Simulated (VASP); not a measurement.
# AcSb (Pm-3m) in VASP: further runs

AcSb is run at these levels: PBEsol; tasks: single point.

Program: VASP 6.6.1. These are calculated values, not measurements. Logs are shortened: lines on timing, memory, paths and dates and some standing lists are left out, and cuts for length are marked.

## 1. The cell of the first run

Symmetry: Pm-3m, No. 221, cubic system. The conventional cell has a = 4.080 Å, b = 4.080 Å, c = 4.080 Å, α = 90.00°, β = 90.00°, γ = 90.00°. Ac (site symmetry m-3m) has 8 Sb at 3.53 Å and 6 Ac at 4.08 Å within 4.6 Å. Sb (site symmetry m-3m) has 8 Ac at 3.53 Å and 6 Sb at 4.08 Å within 4.6 Å.

## 2. Single point, PBEsol (33.95 Å³/atom)

File INCAR:

```
PREC     = Accurate       # precision mode
ENCUT    = 500            # plane-wave cutoff, eV
EDIFF    = 1E-6           # SCF threshold, eV
ISMEAR   = 0              # smearing method
SIGMA    = 0.05           # smearing width, eV
LREAL    = False          # projectors in reciprocal space
LASPH    = True           # aspherical terms in the spheres
NELM     = 200            # most SCF steps
ALGO     = Normal         # electronic algorithm
ISIF     = 2              # what is computed and relaxed
LWAVE    = False          # write WAVECAR
LCHARG   = False          # write CHGCAR
GGA      = PS             # functional
NBANDS   = 15             # bands
GGA_COMPAT= False        
LMAXMIX  = 6              # l up to which the mixer works
```

File KPOINTS:

```
Automatic mesh
0
Gamma
  4 4 4
```

File POSCAR:

```
AcSb
1.0
    4.0796959473      0.0000000000      0.0000000000
    0.0000000000      4.0796959473      0.0000000000
    0.0000000000      0.0000000000      4.0796959473
Ac Sb
1 1
Direct
    0.0000000000      0.0000000000      0.0000000000
    0.5000000000      0.5000000000      0.5000000000
```

Potentials or basis: VASP PAW PBE potentials, release 64 (Ac, Sb).

The run is started by

```
$ cat potpaw_PBE.64/Ac/POTCAR potpaw_PBE.64/Sb/POTCAR > POTCAR
$ mpirun -np 1 vasp_std > vasp.out
```

OUTCAR:

```text
PREC = Accurate
   ENCUT = 500
   EDIFF = 1E-6
   ISMEAR = 0
   LREAL = False
   LASPH = True
   NELM = 200
   ISIF = 2
   GGA = PS

 ion  position               nearest neighbor table
   1  0.000  0.000  0.000-   2 3.53   2 3.53   2 3.53   2 3.53   2 3.53   2 3.53   2 3.53   2 3.53

   2  0.500  0.500  0.500-   1 3.53   1 3.53   1 3.53   1 3.53   1 3.53   1 3.53   1 3.53   1 3.53

  LATTYP: Found a simple cubic cell.
 ALAT       =     4.0796959473

  Lattice vectors:

 A1 = (   4.0796959473,   0.0000000000,   0.0000000000)
 A2 = (   0.0000000000,   4.0796959473,   0.0000000000)
 A3 = (   0.0000000000,   0.0000000000,   4.0796959473)

Analysis of symmetry for initial positions (statically):
=====================================================================
 Subroutine PRICEL returns:
 Original cell was already a primitive cell.

 Routine SETGRP: Setting up the symmetry group for a
 simple cubic supercell.

 Subroutine GETGRP returns: Found 48 space group operations
 (whereof 48 operations were pure point group operations)
 out of a pool of 48 trial point group operations.

The static configuration has the point symmetry O_h .

Analysis of symmetry for dynamics (positions and initial velocities):
=====================================================================
 Subroutine PRICEL returns:
 Original cell was already a primitive cell.

 Routine SETGRP: Setting up the symmetry group for a
 simple cubic supercell.

 Subroutine GETGRP returns: Found 48 space group operations
 (whereof 48 operations were pure point group operations)
 out of a pool of 48 trial point group operations.

The dynamic configuration has the point symmetry O_h .

 Subroutine INISYM returns: Found 48 space group operations
 (whereof 48 operations are pure point group operations),
 and found     1 'primitive' translations

----------------------------------------------------------------------------------------

                                     Primitive cell

  volume of cell :      67.9021

  direct lattice vectors                    reciprocal lattice vectors
     4.079695947  0.000000000  0.000000000     0.245116306  0.000000000  0.000000000
     0.000000000  4.079695947  0.000000000     0.000000000  0.245116306  0.000000000
     0.000000000  0.000000000  4.079695947     0.000000000  0.000000000  0.245116306

  length of vectors
     4.079695947  4.079695947  4.079695947     0.245116306  0.245116306  0.245116306

  position of ions in fractional coordinates (direct lattice)
     0.000000000  0.000000000  0.000000000
     0.500000000  0.500000000  0.500000000

  ion indices of the primitive-cell ions
   primitive index   ion index
                 1           1
                 2           2

----------------------------------------------------------------------------------------

 KPOINTS: Automatic mesh

Automatic generation of k-mesh.
 Grid dimensions read from file:
 generate k-points for:    4    4    4

 Generating k-lattice:

  Cartesian coordinates                     Fractional coordinates (reciprocal lattice)
     0.061279076  0.000000000  0.000000000     0.250000000  0.000000000  0.000000000
     0.000000000  0.061279076  0.000000000     0.000000000  0.250000000  0.000000000
     0.000000000  0.000000000  0.061279076     0.000000000  0.000000000  0.250000000

  Length of vectors
     0.061279076  0.061279076  0.061279076

  Shift w.r.t. Gamma in fractional coordinates (k-lattice)
     0.000000000  0.000000000  0.000000000

 Subroutine IBZKPT returns following result:
 ===========================================

 Found     10 irreducible k-points:

 Following reciprocal coordinates:
            Coordinates               Weight
  0.000000  0.000000  0.000000      1.000000
  0.250000  0.000000  0.000000      6.000000
  0.500000  0.000000  0.000000      3.000000
  0.250000  0.250000  0.000000     12.000000
  0.500000  0.250000  0.000000     12.000000
  0.500000  0.500000  0.000000      3.000000
  0.250000  0.250000  0.250000      8.000000
  0.500000  0.250000  0.250000     12.000000
  0.500000  0.500000  0.250000      6.000000
  0.500000  0.500000  0.500000      1.000000
   k-points           NKPTS =     10   k-points in BZ     NKDIM =     10   number of bands    NBANDS=     15
   number of dos      NEDOS =    301   number of ions     NIONS =      2
   total plane-waves  NPLWV =  27000
   dimension x,y,z NGX =    30 NGY =   30 NGZ =   30
   dimension x,y,z NGXF=    60 NGYF=   60 NGZF=   60
   ions per type =               1   1
   NGX,Y,Z   is equivalent  to a cutoff of  12.22, 12.22, 12.22 a.u.
   NGXF,Y,Z  is equivalent  to a cutoff of  24.45, 24.45, 24.45 a.u.
 SYSTEM =  unknown system
   PREC   = accura    normal or accurate (medium, high low for compatibility)
   ISTART =      0    job   : 0-new  1-cont  2-samecut
   ICHARG =      2    charge: 1-file 2-atom 10-const
   ISPIN  =      1    spin polarized calculation?
   LNONCOLLINEAR =      F non collinear calculations
   LSORBIT =      F    spin-orbit coupling
   LASPH  =      T    aspherical Exc in radial PAW
   ENCUT  =  500.0 eV  36.75 Ry    6.06 a.u.   7.44  7.44  7.44*2*pi/ulx,y,z
   NELM   =    200;   NELMIN=  2; NELMDL= -5     # of ELM steps
   EDIFF  = 0.1E-05   stopping-criterion for ELM
   LREAL  =      F    real-space projection
   EDIFFG = 0.1E-04   stopping-criterion for IOM
   NSW    =      0    number of steps for IOM
   IBRION =     -1    ionic relax: 0-MD 1-quasi-New 2-CG
   NFREE  =      0    steps in history (QN), initial steepest desc. (CG)
   ISIF   =      2    stress and relaxation
   ISYM   =      2    0-nonsym 1-usesym 2-fastsym
   POTIM  = 0.5000    time-step for ionic-motion
   TEBEG  =    0.0;   TEEND  =   0.0 temperature during run
   PSTRESS=    0.0 pullay stress
   NELECT =      16.0000    total number of electrons
   NUPDOWN=      -1.0000    fix difference up-down
   EMIN   =  10.00;   EMAX   =-10.00  energy-range for DOS
[... 5 lines left out ...]
     AMIX     =   0.40;   BMIX     =  1.00
     AMIX_MAG =   1.60;   BMIX_MAG =  1.00
  volume/ion in A,a.u.               =      33.95       229.11
  Fermi-wavevector in a.u.,A,eV,Ry     =   1.011161  1.910817 13.911233  1.022447
  Thomas-Fermi vector in A             =   2.144194
   LORBIT       =      0    0 simple, 1 ext, 2 COOP (PROOUT), +10 PAW based schemes
   GGA     = PS    functional components
   LHFCALC =     F    Hartree Fock is set to
   AEXX    =    0.0000 exact exchange contribution
   IVDW    =     0    specifies the selected vdW correction
   LEPSILON=     F    determine dielectric tensor
   LRPA    =     F    only Hartree local field effects (RPA)
 non-spin polarized calculation
 Gauss-broadening in eV      SIGMA  =   0.05
  energy-cutoff  :      500.00
  volume of cell :       67.90
 maximum number of plane-waves:      1750
 NGX is ok and might be reduce to    30
   NGX = 15   NGY = 15   NGZ = 15

 number of electron      15.9999999 magnetization

 Free energy of the ion-electron system (eV)
  ---------------------------------------------------
  ext. energy  EPLUGINS =         0.00000000
  ---------------------------------------------------
  free energy    TOTEN  =       -10.99023829 eV

  energy without entropy =      -10.98311970  energy(sigma->0) =      -10.98667900

 E-fermi :   6.8697     XC(G=0): -10.0119

 val. band max:        6.8550039480   @ k =   0.2500   0.2500   0.0000
 cond. band min:       7.2620187414   @ k =   0.5000   0.0000   0.0000
 fundamental gap:      0.4070147934
 Fermi energy:         6.8696644217

 k-point     1 :       0.0000    0.0000    0.0000
  band No.  band energies     occupation
      1     -28.3678      2.00000
      2      -7.8841      2.00000
      3      -7.8841      2.00000
      4      -7.8841      2.00000
      5      -2.5814      2.00000
      6       6.4688      2.00000
      7       6.4688      2.00000
      8       7.3304      0.00000
      9       7.3304      0.00000
     10       7.3304      0.00000
     11       9.5225      0.00000
     12      11.3216      0.00000
     13      11.3217      0.00000
     14      11.3228      0.00000
     15      11.5961      0.00000

 k-point     2 :       0.2500    0.0000    0.0000
  band No.  band energies     occupation
      1     -28.3556      2.00000
      2      -8.2833      2.00000
      3      -7.8447      2.00000
      4      -7.8447      2.00000
      5      -1.9098      2.00000
      6       4.4053      2.00000
      7       6.7920      1.97195
      8       6.7983      1.95658
      9       6.7983      1.95658
     10       8.4436      0.00000
     11      10.7164      0.00000
     12      11.0811      0.00000
     13      11.0811      0.00000
     14      11.4772      0.00000
     15      11.7870      0.00000

 k-point     3 :       0.5000    0.0000    0.0000
  band No.  band energies     occupation
      1     -28.3433      2.00000
      2      -8.6283      2.00000
      3      -7.8046      2.00000
      4      -7.8046      2.00000
      5      -1.0720      2.00000
      6       2.7495      2.00000
      7       6.3310      2.00000
      8       6.3310      2.00000
      9       7.2620      0.00000
     10       9.7734      0.00000
     11      11.0537      0.00000
     12      11.4549      0.00000
     13      11.4549      0.00000
     14      11.7498      0.00000
     15      12.0596      0.00000
[... 91 lines left out ...]
 k-point     9 :       0.5000    0.5000    0.2500
  band No.  band energies     occupation
      1     -28.3081      2.00000
      2      -8.3748      2.00000
      3      -8.3748      2.00000
      4      -8.0416      2.00000
      5      -1.0760      2.00000
      6       4.2638      2.00000
      7       4.2638      2.00000
      8       5.1339      2.00000
      9       8.1829      0.00000
     10      10.3607      0.00000
     11      10.3607      0.00000
     12      11.8049      0.00000
     13      11.8049      0.00000
     14      12.1116      0.00000
     15      12.5672      0.00000

 k-point    10 :       0.5000    0.5000    0.5000
  band No.  band energies     occupation
      1     -28.2967      2.00000
      2      -8.3129      2.00000
      3      -8.3129      2.00000
      4      -8.3129      2.00000
      5      -0.5833      2.00000
      6       3.5962      2.00000
      7       3.5962      2.00000
      8       3.5962      2.00000
      9      11.0405      0.00000
     10      11.0405      0.00000
     11      11.0405      0.00000
     12      12.6722      0.00000
     13      12.6722      0.00000
     14      12.6722      0.00000
     15      12.7770      0.00000

------------------------ aborting loop because EDIFF is reached ----------------------------------------

  FORCE on cell =-STRESS in cart. coord.  units (eV):
  Direction    XX          YY          ZZ          XY          YZ          ZX
  --------------------------------------------------------------------------------------
  -------------------------------------------------------------------------------------
  Total       -0.9189210     -0.9189210     -0.9189210      0.0000000      0.0000000      0.0000000
  in kB      -21.6823014    -21.6823014    -21.6823014      0.0000000      0.0000000      0.0000000
  external PRESSURE =     -21.6823014 kB  Pullay stress =       0.0000000 kB

 VOLUME and BASIS-vectors are now :
 -----------------------------------------------------------------------------
  energy-cutoff  :      500.00
  volume of cell :       67.90
      direct lattice vectors                 reciprocal lattice vectors
     4.079695947  0.000000000  0.000000000     0.245116306  0.000000000  0.000000000
     0.000000000  4.079695947  0.000000000     0.000000000  0.245116306  0.000000000
     0.000000000  0.000000000  4.079695947     0.000000000  0.000000000  0.245116306

 POSITION                                       TOTAL-FORCE (eV/Angst)
 -----------------------------------------------------------------------------------
      0.00000      0.00000      0.00000         0.000000      0.000000      0.000000
      2.03985      2.03985      2.03985         0.000000      0.000000      0.000000
 -----------------------------------------------------------------------------------
    total drift:                                0.000000     -0.000000     -0.000000

  FREE ENERGIE OF THE ION-ELECTRON SYSTEM (eV)
  ---------------------------------------------------
  free  energy   TOTEN  =       -10.9902382922 eV

  energy  without entropy=      -10.9831196988  energy(sigma->0) =      -10.98667900
```

Run time: 7.5 s. Hardware: 1 thread of Intel Xeon Platinum 8559C (Emerald Rapids), shared host; peak memory 0.18 GiB.

Results:

| Quantity | Value |
| --- | --- |
| Free energy | -10.9902 eV |
| Pressure | -2.2 GPa |
| Band gap on the k mesh | zero (bands 8 and 9 overlap by 0.53 eV) |

Levels at points of the mesh, in eV from the Fermi level:
| k point | band 4 | band 5 | band 6 | band 7 | band 8 | band 9 | band 10 | band 11 | band 12 | band 13 |
| --- | --- | --- | --- | --- | --- | --- | --- | --- | --- | --- |
| (0.00, 0.00, 0.00) | -14.75 | -9.45 | -0.40 | -0.40 | 0.46 | 0.46 | 0.46 | 2.65 | 4.45 | 4.45 |
| (0.50, 0.00, 0.00) | -14.67 | -7.94 | -4.12 | -0.54 | -0.54 | 0.39 | 2.90 | 4.18 | 4.59 | 4.59 |
| (0.50, 0.50, 0.00) | -14.62 | -8.30 | -1.68 | -1.68 | -0.34 | 0.84 | 2.35 | 2.35 | 2.77 | 4.39 |
| (0.50, 0.50, 0.50) | -15.18 | -7.45 | -3.27 | -3.27 | -3.27 | 4.17 | 4.17 | 4.17 | 5.80 | 5.80 |

Caveat: the k points lie up to 0.39 Å⁻¹ apart, too coarse for converged energies and pressures of a metal; the PAW data sets were made with another functional, which shifts forces and pressure a little; spin-orbit coupling is left out, which moves the levels of the heavy elements.

## 3. Single point, PBEsol (32.49 Å³/atom)

This run uses another cell than the first one, of 32.49 Å³/atom.

File INCAR:

```
SYSTEM = AcSb
ALGO = Normal ; EDIFF = 1E-6
ENCUT = 500 ; GGA = PS
GGA_COMPAT = .FALSE. ; ISIF = 2
ISMEAR = 0 ; LASPH = .TRUE.
LCHARG = .FALSE. ; LMAXMIX = 6
LREAL = .FALSE. ; LWAVE = .FALSE.
NBANDS = 15 ; NELM = 200
PREC = Accurate ; SIGMA = 0.05
```

File KPOINTS:

```
k-points
0
G
  4 4 4
  0 0 0
```

File POSCAR:

```
AcSb
1.0
    4.0201526082      0.0000000000      0.0000000000
    0.0000000000      4.0201526082      0.0000000000
    0.0000000000      0.0000000000      4.0201526082
Ac Sb
1 1
Direct
    0.0000000000      0.0000000000      0.0000000000
    0.5000000000      0.5000000000      0.5000000000
```

Potentials or basis: VASP PAW PBE potentials, release 64 (Ac, Sb).

The run is started by

```
$ cat potpaw_PBE.64/Ac/POTCAR potpaw_PBE.64/Sb/POTCAR > POTCAR
$ mpirun -np 1 vasp_std > vasp.out
```

It took 6.8 s on 1 thread of Intel Xeon Platinum 8559C (Emerald Rapids), shared host; peak memory 0.17 GiB.

The run converged. Its results:

```
Free energy            : -11.0092 eV
Pressure               : 0.2 GPa
Band gap on the k mesh : zero (bands 8 and 9 overlap by 0.58 eV)
```

Levels at points of the mesh, in eV from the Fermi level:
```
           k point  band 5  band 6  band 7  band 8  band 9  band 10  band 11  band 12
(0.00, 0.00, 0.00)   -9.60   -0.49   -0.49    0.52    0.52     0.52     3.04     4.63
(0.50, 0.00, 0.00)   -7.91   -4.25   -0.57   -0.57    0.35     2.86     4.28     4.66
(0.50, 0.50, 0.00)   -8.40   -1.67   -1.67   -0.35    0.86     2.40     2.40     2.95
(0.50, 0.50, 0.50)   -7.46   -3.44   -3.44   -3.44    4.34     4.34     4.34     5.95
```

Caveat: the k points lie up to 0.39 Å⁻¹ apart, too coarse for converged energies and pressures of a metal; the PAW data sets were made with another functional, which shifts forces and pressure a little; spin-orbit coupling is left out, which moves the levels of the heavy elements.

The gap in the log of VASP goes by the Fermi energy; the results here count the filled bands.